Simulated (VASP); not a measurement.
Ag: single point with PBE0

Crystal: Ag.

```
Ag
1.0
    -1.69151    1.69151    1.69151
     1.69151   -1.69151    1.69151
     1.69151    1.69151   -1.69151
Ag
1
Direct
  0.00000 0.00000 0.00000
```

This isn't the form of Ag at room conditions, which is fcc.

| Quantity | Value |
| --- | --- |
| Program | VASP 6.6.1 |
| Task | single point |
| Functional | PBE0 |
| Potentials or basis | VASP PAW PBE potentials, release 64 (Ag) |
| Cutoff | 400 eV |
| k mesh | 5 × 5 × 5 |
| Occupations | gaussian, width 0.0154 eV |
| Spin | no spin polarisation |

```json
{
 "Pressure": "-6.6 GPa",
 "Band gap on the k mesh": "zero (an odd number of electrons rules out a gap without spin polarisation)"
}
```

Levels at points of the mesh, in eV from the Fermi level:
```tsv
k point	band 3	band 4	band 5	band 6	band 7	band 8
(0.00, 0.00, 0.00)	-6.68	-6.68	-5.56	-5.56	18.36	18.36
```

Run time: 99 s on 1 thread of Intel(R) Xeon(R) Processor (Emerald Rapids) (shared host), peak memory 0.13 GiB.

Caveat: the k points lie up to 0.53 Å⁻¹ apart, too coarse for converged energies and pressures of a metal; the PAW data sets were made with another functional, which shifts forces and pressure a little.
